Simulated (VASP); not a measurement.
# GaP (Cmcm) in VASP: further runs

Aim: see how the results for GaP move with the level of theory and the settings. Levels: PBEsol, r2SCAN+rVV10. Tasks: single point, relaxation of cell and atoms.

Everything below comes from runs of VASP 6.6.1. Logs are shortened: lines on timing, memory, paths and dates and some standing lists are left out, and cuts for length are marked.

## Step 1: The cell of the first run

The structure is orthorhombic, space group Cmcm (No. 63). Conventional cell: a = 3.482 Å, b = 11.595 Å, c = 3.458 Å, α = 90.00°, β = 90.00°, γ = 90.00°. Ga (site symmetry m2m) has 5 P at 2.50 to 2.52 Å and 4 Ga at 3.18 Å within 3.3 Å. Within 3.3 Å of P (site symmetry m2m) lie 5 Ga at 2.50 to 2.52 Å and 2 P at 3.27 Å.

## Step 2: Single point, PBEsol

The input, INCAR:

```
PREC = Accurate ; ENCUT = 520
EDIFF = 1E-6 ; ISMEAR = -1
SIGMA = 0.03 ; LREAL = False
LASPH = True ; NELM = 80
ALGO = Normal ; ISIF = 2
LWAVE = False ; LCHARG = True
GGA = PS ; LELF = True
LVHAR = True ; NBANDS = 26
```

The input, KPOINTS:

```
regular mesh
0
Gamma
  6 6 6
```

The input, POSCAR:

```
GaP
1.0
    1.7410563521     -5.7975916988      0.0000000000
    1.7410563521      5.7975916988      0.0000000000
    0.0000000000      0.0000000000      3.4577143351
Ga P
2 2
Direct
    0.3370357695      0.6629642305      0.7500000000
    0.6629642305      0.3370357695      0.2500000000
    0.8801045694      0.1198954306      0.2500000000
    0.1198954306      0.8801045694      0.7500000000
```

Potentials or basis: VASP PAW PBE potentials, release 64 (Ga_d, P).

Command:

```console
$ cat potpaw_PBE.64/Ga_d/POTCAR potpaw_PBE.64/P/POTCAR > POTCAR
$ mpirun -np 1 vasp_std > vasp.out
```

OUTCAR:

```text
PREC = Accurate
   ENCUT = 520
   EDIFF = 1E-6
   ISMEAR = -1
   LREAL = False
   LASPH = True
   NELM = 80
   ISIF = 2
   GGA = PS

 ion  position               nearest neighbor table
   1  0.337  0.663  0.750-   3 2.50   3 2.50   3 2.50   3 2.50   4 2.52
   2  0.663  0.337  0.250-   4 2.50   4 2.50   4 2.50   4 2.50   3 2.52
   3  0.880  0.120  0.250-   1 2.50   1 2.50   1 2.50   1 2.50   2 2.52
   4  0.120  0.880  0.750-   2 2.50   2 2.50   2 2.50   2 2.50   1 2.52

  LATTYP: Found a base centered orthorhombic cell.
 ALAT       =     3.4821127042
 B/A-ratio  =     3.3299276567
 C/A-ratio  =     0.9929932282

  Lattice vectors:

 A1 = (   1.7410563521,  -5.7975916988,   0.0000000000)
 A2 = (   1.7410563521,   5.7975916988,   0.0000000000)
 A3 = (   0.0000000000,   0.0000000000,   3.4577143351)

Analysis of symmetry for initial positions (statically):
=====================================================================
 Subroutine PRICEL returns:
 Original cell was already a primitive cell.

 Routine SETGRP: Setting up the symmetry group for a
 base centered orthorhombic supercell.

 Subroutine GETGRP returns: Found  8 space group operations
 (whereof  4 operations were pure point group operations)
 out of a pool of  8 trial point group operations.

The static configuration has the point symmetry C_2h.
 The point group associated with its full space group is D_2h.

Analysis of symmetry for dynamics (positions and initial velocities):
=====================================================================
 Subroutine PRICEL returns:
 Original cell was already a primitive cell.

 Routine SETGRP: Setting up the symmetry group for a
 base centered orthorhombic supercell.

 Subroutine GETGRP returns: Found  8 space group operations
 (whereof  4 operations were pure point group operations)
 out of a pool of  8 trial point group operations.

The dynamic configuration has the point symmetry C_2h.
 The point group associated with its full space group is D_2h.

 Subroutine INISYM returns: Found  8 space group operations
 (whereof  4 operations are pure point group operations),
 and found     1 'primitive' translations

----------------------------------------------------------------------------------------

                                     Primitive cell

  volume of cell :      69.8039

  direct lattice vectors                    reciprocal lattice vectors
     1.741056352 -5.797591699  0.000000000     0.287181974 -0.086242707  0.000000000
     1.741056352  5.797591699  0.000000000     0.287181974  0.086242707  0.000000000
     0.000000000  0.000000000  3.457714335     0.000000000  0.000000000  0.289208391

  length of vectors
     6.053374821  6.053374821  3.457714335     0.299852115  0.299852115  0.289208391

  position of ions in fractional coordinates (direct lattice)
     0.337035769  0.662964231  0.750000000
     0.662964231  0.337035769  0.250000000
     0.880104569  0.119895431  0.250000000
     0.119895431  0.880104569  0.750000000

  ion indices of the primitive-cell ions
   primitive index   ion index
                 1           1
                 2           2
                 3           3
                 4           4

----------------------------------------------------------------------------------------

 KPOINTS: regular mesh

Automatic generation of k-mesh.
 Grid dimensions read from file:
 generate k-points for:    6    6    6

 Generating k-lattice:

  Cartesian coordinates                     Fractional coordinates (reciprocal lattice)
     0.047863662 -0.014373784  0.000000000     0.166666667  0.000000000  0.000000000
     0.047863662  0.014373784  0.000000000     0.000000000  0.166666667  0.000000000
     0.000000000  0.000000000  0.048201399     0.000000000  0.000000000  0.166666667

  Length of vectors
     0.049975352  0.049975352  0.048201399

  Shift w.r.t. Gamma in fractional coordinates (k-lattice)
     0.000000000  0.000000000  0.000000000

 Subroutine IBZKPT returns following result:
 ===========================================

 Found     52 irreducible k-points:

 Following reciprocal coordinates:
            Coordinates               Weight
  0.000000  0.000000  0.000000      1.000000
  0.166667  0.000000  0.000000      4.000000
  0.333333 -0.000000  0.000000      4.000000
  0.500000  0.000000  0.000000      2.000000
  0.166667  0.166667  0.000000      2.000000
  0.333333  0.166667  0.000000      4.000000
[... 16 lines left out ...]
  0.333333  0.333333  0.166667      4.000000
  0.500000  0.333333  0.166667      8.000000
 [... further k-points ...]
   k-points           NKPTS =     52   k-points in BZ     NKDIM =     52   number of bands    NBANDS=     26
   number of dos      NEDOS =    301   number of ions     NIONS =      4
   total plane-waves  NPLWV =  64512
   dimension x,y,z NGX =    48 NGY =   48 NGZ =   28
   dimension x,y,z NGXF=    96 NGYF=   96 NGZF=   56
   ions per type =               2   2
[... 59 lines left out ...]

 E-fermi :   6.1751     XC(G=0): -10.9540

 val. band max:        6.1465138549   @ k =  -0.1667   0.1667   0.1667
 cond. band min:       6.1877094419   @ k =   0.5000   0.0000   0.3333
 fundamental gap:      0.0411955870
 Fermi energy:         6.1750891631

 k-point     1 :       0.0000    0.0000    0.0000
  band No.  band energies     occupation
      1      -8.7509      2.00000
      2      -8.5598      2.00000
      3      -8.5228      2.00000
      4      -8.5067      2.00000
      5      -8.4969      2.00000
      6      -8.4911      2.00000
[... 18 lines left out ...]
     25      13.6073      0.00000
     26      14.2752      0.00000

 k-point     2 :       0.1667    0.0000    0.0000
  band No.  band energies     occupation
      1      -8.7130      2.00000
      2      -8.5432      2.00000
      3      -8.5394      2.00000
      4      -8.5119      2.00000
      5      -8.5035      2.00000
      6      -8.4939      2.00000
[... 18 lines left out ...]
     25      12.9783      0.00000
     26      13.9278      0.00000

 k-point     3 :       0.3333   -0.0000    0.0000
  band No.  band energies     occupation
      1      -8.6337      2.00000
      2      -8.5668      2.00000
      3      -8.5482      2.00000
      4      -8.5246      2.00000
      5      -8.5147      2.00000
      6      -8.4830      2.00000
[... 18 lines left out ...]
     25      12.3592      0.00000
     26      13.3886      0.00000

 k-point     4 :       0.5000    0.0000    0.0000
  band No.  band energies     occupation
      1      -8.5733      2.00000
      2      -8.5727      2.00000
      3      -8.5713      2.00000
      4      -8.5641      2.00000
      5      -8.5025      2.00000
      6      -8.4967      2.00000
[... 18 lines left out ...]
     25      12.2011      0.00000
     26      12.5546      0.00000

 k-point     5 :       0.1667    0.1667    0.0000
  band No.  band energies     occupation
      1      -8.6328      2.00000
      2      -8.5663      2.00000
      3      -8.5486      2.00000
      4      -8.5243      2.00000
      5      -8.5132      2.00000
      6      -8.4786      2.00000
[... 18 lines left out ...]
     25      12.1713      0.00000
     26      13.5188      0.00000

 k-point     6 :       0.3333    0.1667    0.0000
  band No.  band energies     occupation
      1      -8.5738      2.00000
      2      -8.5721      2.00000
      3      -8.5701      2.00000
      4      -8.5655      2.00000
      5      -8.5039      2.00000
      6      -8.4949      2.00000
[... 427 lines left out ...]
 k-point    21 :      -0.3333    0.1667    0.1667
  band No.  band energies     occupation
      1      -8.6865      2.00000
      2      -8.5696      2.00000
      3      -8.5307      2.00000
      4      -8.5233      2.00000
      5      -8.4989      2.00000
      6      -8.4847      2.00000
[... 18 lines left out ...]
     25      12.3567      0.00000
     26      13.9151      0.00000

 k-point    22 :      -0.1667    0.1667    0.1667
  band No.  band energies     occupation
      1      -8.7131      2.00000
      2      -8.5440      2.00000
      3      -8.5409      2.00000
      4      -8.5105      2.00000
      5      -8.5006      2.00000
      6      -8.4982      2.00000
[... 18 lines left out ...]
     25      13.5506      0.00000
     26      13.9156      0.00000

 k-point    23 :       0.3333    0.3333    0.1667
  band No.  band energies     occupation
      1      -8.6483      2.00000
      2      -8.6126      2.00000
      3      -8.5403      2.00000
      4      -8.5219      2.00000
      5      -8.4997      2.00000
      6      -8.4794      2.00000
[... 18 lines left out ...]
     25      13.5677      0.00000
     26      15.0935      0.00000

 k-point    24 :       0.5000    0.3333    0.1667
  band No.  band energies     occupation
      1      -8.6871      2.00000
      2      -8.5681      2.00000
      3      -8.5306      2.00000
      4      -8.5229      2.00000
      5      -8.4985      2.00000
      6      -8.4865      2.00000
[... 18 lines left out ...]
     25      12.5190      0.00000
     26      13.5812      0.00000

 [... further k-points ...]
[... 5 lines left out ...]
  --------------------------------------------------------------------------------------
  -------------------------------------------------------------------------------------
  Total        0.0258915      0.0463859      0.0373791      0.0000000     -0.0000000      0.0000000
  in kB        0.5942756      1.0646748      0.8579464      0.0000000     -0.0000000      0.0000000
  external PRESSURE =       0.8389656 kB  Pullay stress =       0.0000000 kB

 VOLUME and BASIS-vectors are now :
 -----------------------------------------------------------------------------
  energy-cutoff  :      520.00
  volume of cell :       69.80
      direct lattice vectors                 reciprocal lattice vectors
     1.741056352 -5.797591699  0.000000000     0.287181974 -0.086242707  0.000000000
     1.741056352  5.797591699  0.000000000     0.287181974  0.086242707  0.000000000
     0.000000000  0.000000000  3.457714335     0.000000000  0.000000000  0.289208391

 POSITION                                       TOTAL-FORCE (eV/Angst)
 -----------------------------------------------------------------------------------
      1.74106      1.88960      2.59329         0.000000      0.004505      0.000000
      1.74106     -1.88960      0.86443         0.000000     -0.004505     -0.000000
      1.74106     -4.40738      0.86443         0.000000     -0.007988     -0.000000
      1.74106      4.40738      2.59329         0.000000      0.007988     -0.000000
 -----------------------------------------------------------------------------------
    total drift:                                0.000000     -0.000000     -0.000000

  FREE ENERGIE OF THE ION-ELECTRON SYSTEM (eV)
  ---------------------------------------------------
  free  energy   TOTEN  =       -18.1215086290 eV

  energy  without entropy=      -18.1169039351  energy(sigma->0) =      -18.11920628
```

It took 71 s on 1 thread of AMD EPYC 9R45 (Zen 5), shared host; peak memory 0.24 GiB.

What came out:

- Free energy: -18.1215 eV
- Pressure: 0.1 GPa
- Largest force: 0.008 eV/Å
- Band gap on the k mesh: zero (bands 18 and 19 overlap by 1.97 eV)

Forces on the atoms (eV/Å):
```
Ga   0.000  0.005  0.000
Ga   0.000 -0.005  0.000
P    0.000 -0.008  0.000
P    0.000  0.008  0.000
```

Levels at points of the mesh, in eV from the Fermi level:
| k point | band 15 | band 16 | band 17 | band 18 | band 19 | band 20 | band 21 | band 22 |
| --- | --- | --- | --- | --- | --- | --- | --- | --- |
| (0.00, 0.00, 0.00) | -1.83 | -1.42 | -0.95 | -0.16 | 1.03 | 1.29 | 4.08 | 4.94 |
| (0.50, 0.00, 0.00) | -2.87 | -1.65 | 0.24 | 0.83 | 3.22 | 3.49 | 3.72 | 3.90 |
| (0.50, 0.50, 0.00) | -2.22 | -1.69 | -1.04 | -0.87 | -0.31 | 1.36 | 3.89 | 5.36 |
| (0.00, 0.00, 0.50) | -3.30 | -3.30 | 0.52 | 0.52 | 3.68 | 3.68 | 3.70 | 3.70 |
| (0.50, 0.00, 0.50) | -4.33 | -4.33 | -4.07 | -4.07 | -0.50 | -0.50 | 3.28 | 3.28 |
| (0.50, 0.50, 0.50) | -1.01 | -1.01 | 0.40 | 0.40 | 2.02 | 2.02 | 3.42 | 3.42 |

Caveat: the PAW data sets were made with another functional, which shifts forces and pressure a little.

## Step 3: Relaxation of cell and atoms, PBEsol

This run uses another cell than the first one, of 20.25 Å³/atom.

The input, INCAR:

```
PREC = Accurate
ENCUT = 600
EDIFF = 1E-6
ISMEAR = -1
SIGMA = 0.03
LREAL = False
LASPH = True
NELM = 100
ALGO = Normal
ISIF = 3
LWAVE = False
LCHARG = False
GGA = PS
IBRION = 2
NSW = 100
EDIFFG = -0.01
```

KPOINTS is that of step 2.

The input, POSCAR:

```
GaP
1.0
    1.8575305600     -5.3151021300      0.0000000000
    1.8575305600      5.3151021300      0.0000000000
    0.0000000000      0.0000000000      4.1027055500
Ga P
2 2
Direct
    0.3868549800      0.6131450200      0.7500000000
    0.6131450200      0.3868549800      0.2500000000
    0.8565043900      0.1434956100      0.2500000000
    0.1434956100      0.8565043900      0.7500000000
```

Potentials or basis: VASP PAW PBE potentials, release 64 (Ga_d, P).

Command:

```console
$ cat potpaw_PBE.64/Ga_d/POTCAR potpaw_PBE.64/P/POTCAR > POTCAR
$ mpirun -np 1 vasp_std > vasp.out
```

Run time: 25 min. Hardware: 1 thread of AMD EPYC 9R45 (Zen 5), shared host; peak memory 0.31 GiB.

The run converged. Its results:

| Quantity | Value |
| --- | --- |
| Free energy | -18.1229 eV |
| Relaxed volume | 17.48 Å³/atom |
| Relaxed cell | a = 6.064 Å, b = 6.064 Å, c = 3.457 Å, α = 90.00°, β = 90.00°, γ = 146.63° |
| Space group after relaxing (to 0.1 Å) | Cmcm (No. 63) |
| Energy gained by relaxing | 334.7 meV/atom |
| Ionic steps | 27 |
| Pressure after relaxing | 0.0 GPa |
| Largest force after relaxing | 0.004 eV/Å |
| Band gap on the k mesh | zero (bands 18 and 19 overlap by 1.98 eV) |

Forces on the atoms (eV/Å):
```
Ga   0.000 -0.004  0.000
Ga   0.000  0.004  0.000
P    0.000  0.004  0.000
P    0.000 -0.004  0.000
```

The path:
```csv
step,energy change (eV),largest force (eV/Å),pressure (GPa),volume (Å³)
1,0.0000,0.5975,-11.66,81.01
2,-0.7728,0.5640,1.96,64.90
3,-0.7738,0.5485,1.30,65.33
4,-0.8775,0.4049,2.32,64.89
5,-0.8825,0.4974,4.34,64.34
6,-0.8942,0.4556,3.31,64.60
7,-0.9535,0.5615,-0.90,67.93
8,-0.9553,0.5871,-1.58,68.54
9,-1.0142,0.5737,-1.28,68.73
10,-1.1623,0.4294,-0.80,69.22
11,-1.1705,0.5616,1.13,70.00
12,-1.2307,0.2752,-0.23,69.57
13,-1.2370,0.3556,0.39,69.70
14,-1.2898,0.2370,-0.43,70.45
15,-1.3105,0.1420,-1.05,71.09
16,-1.3327,0.0865,1.16,69.45
17,-1.3334,0.0964,0.75,69.70
18,-1.3361,0.0498,-0.49,70.56
19,-1.3370,0.0422,-0.07,70.28
20,-1.3374,0.0408,-0.04,70.21
21,-1.3379,0.0404,0.02,70.11
22,-1.3380,0.0428,0.12,69.90
23,-1.3381,0.0420,0.04,69.99
24,-1.3384,0.0316,0.01,69.97
25,-1.3387,0.0102,-0.01,69.93
26,-1.3387,0.0087,-0.01,69.93
27,-1.3387,0.0037,0.05,69.91
```

Final structure:
```
Ga P
1.0
     1.74078   -5.80852    0.00000
     1.74078    5.80852    0.00000
     0.00000    0.00000    3.45723
Ga P
2 2
Direct
  0.33651 0.66349 0.75000
  0.66349 0.33651 0.25000
  0.88033 0.11967 0.25000
  0.11967 0.88033 0.75000
```

Levels at points of the mesh, in eV from the Fermi level:
```tsv
k point	band 15	band 16	band 17	band 18	band 19	band 20	band 21	band 22
(0.00, 0.00, 0.00)	-1.82	-1.40	-0.93	-0.15	1.05	1.27	4.09	4.90
(0.50, 0.00, 0.00)	-2.88	-1.66	0.26	0.84	3.22	3.50	3.71	3.92
(0.50, 0.50, 0.00)	-2.20	-1.67	-1.04	-0.86	-0.30	1.37	3.90	5.36
(0.00, 0.00, 0.50)	-3.30	-3.30	0.53	0.53	3.69	3.69	3.72	3.72
(0.50, 0.00, 0.50)	-4.33	-4.33	-4.05	-4.05	-0.50	-0.50	3.27	3.27
(0.50, 0.50, 0.50)	-1.02	-1.02	0.41	0.41	2.00	2.00	3.44	3.44
```

Caveat: a cell axis changed by over 15 % at a fixed basis, so the end point is rough; the PAW data sets were made with another functional, which shifts forces and pressure a little.

## Step 4: Single point, r2SCAN+rVV10

This run uses another cell than the first one, of 18.20 Å³/atom.

The input, POSCAR:

```
GaP
1.0
    1.7443881153     -5.9620256660      0.0000000000
    1.7443881153      5.9620256660      0.0000000000
    0.0000000000      0.0000000000      3.5008774414
Ga P
2 2
Direct
    0.3347038188      0.6652961812      0.7500000000
    0.6652961812      0.3347038188      0.2500000000
    0.8743155763      0.1256844237      0.2500000000
    0.1256844237      0.8743155763      0.7500000000
```

The input, INCAR.step1:

```
SYSTEM = GaP
PREC = Accurate
ENCUT = 520
ISMEAR = -1
SIGMA = 0.03
LREAL = .FALSE.
LASPH = .TRUE.
NELM = 80
NBANDS = 26
GGA = PE
ALGO = Normal
EDIFF = 1E-4
LWAVE = .TRUE.
LCHARG = .FALSE.
```

The input, INCAR.step2:

```
SYSTEM = GaP
PREC = Accurate
ENCUT = 520
EDIFF = 1E-7
ISMEAR = -1
SIGMA = 0.03
LREAL = .FALSE.
LASPH = .TRUE.
NELM = 80
ALGO = Normal
ISIF = 2
LWAVE = .FALSE.
LCHARG = .FALSE.
METAGGA = R2SCAN
LMIXTAU = .TRUE.
LUSE_VDW = .TRUE.
IVDW_NL = 2
BPARAM = 11.95
CPARAM = 0.0093
NBANDS = 26
ISTART = 1
```

The input, KPOINTS:

```
Automatic mesh
0
G
  8 8 8
  0 0 0
```

Command:

```console
$ cat potpaw_PBE.64/Ga_d/POTCAR potpaw_PBE.64/P/POTCAR > POTCAR
$ cp INCAR.step1 INCAR
$ mpirun -np 1 vasp_std > vasp.out
$ cp INCAR.step2 INCAR
$ mpirun -np 1 vasp_std > vasp.out
```

Wall time 15 min (1 thread of AMD EPYC 9R45 (Zen 5), shared host); peak memory 0.57 GiB.

It converged, with:

* Free energy: -39.5514 eV
* Pressure: -0.1 GPa
* Largest force: 0.004 eV/Å
* Band gap on the k mesh: zero (bands 18 and 19 overlap by 2.20 eV)

Forces on the atoms (eV/Å):
```
Ga   0.000  0.002  0.000
Ga   0.000 -0.002  0.000
P    0.000  0.004  0.000
P    0.000 -0.004  0.000
```

Levels at points of the mesh, in eV from the Fermi level:
```tsv
k point	band 14	band 15	band 16	band 17	band 18	band 19	band 20	band 21	band 22	band 23
(0.00, 0.00, 0.00)	-2.24	-1.90	-1.50	-0.74	-0.31	1.35	1.41	4.58	5.67	6.60
(0.50, 0.00, 0.00)	-7.29	-2.69	-1.60	0.30	0.70	3.67	3.76	3.99	4.09	4.28
(0.50, 0.50, 0.00)	-2.26	-2.17	-1.95	-0.82	-0.73	-0.28	1.62	4.43	5.96	6.10
(0.00, 0.00, 0.50)	-7.05	-3.03	-3.03	0.58	0.58	4.07	4.07	4.08	4.08	5.94
(0.50, 0.00, 0.50)	-5.85	-4.35	-4.35	-4.02	-4.02	-0.42	-0.42	3.93	3.93	7.11
(0.50, 0.50, 0.50)	-7.71	-1.18	-1.18	0.49	0.49	2.62	2.62	3.92	3.92	4.43
```

Caveat: the PAW data sets were made with another functional, which shifts forces and pressure a little.

## Step 5: The runs side by side

| task | level | cell | k mesh | cutoff (eV) | gap on the mesh (eV) | pressure (GPa) |
| --- | --- | --- | --- | --- | --- | --- |
| single point | PBEsol | a = 6.053, b = 6.053, c = 3.458 Å, angles 90.0, 90.0, 146.6°, 4 atoms, atomic positions A | 6 × 6 × 6 | 520 | none | 0.1 |
| relaxation of cell and atoms | PBEsol | relaxed from a = 5.630, b = 5.630, c = 4.103 Å, angles 90.0, 90.0, 141.5°, 4 atoms, atomic positions B | 6 × 6 × 6 | 600 | none | 0.0 |
| single point | r2SCAN+rVV10 | a = 6.212, b = 6.212, c = 3.501 Å, angles 90.0, 90.0, 147.4°, 4 atoms, atomic positions C | 8 × 8 × 8 | 520 | none | -0.1 |

Alike in all rows: potentials or basis VASP PAW PBE potentials, release 64 (Ga_d, P); no spin polarisation; smearing fermi-dirac 0.03 eV.

Caveats: the PAW data sets were made with another functional, which shifts forces and pressure a little; a cell axis changed by over 15 % at a fixed basis, so the end point is rough (at least some runs).

Absolute energies hang on the potentials; compare differences alone.

The gap in the log of VASP goes by the Fermi energy; the results here count the filled bands.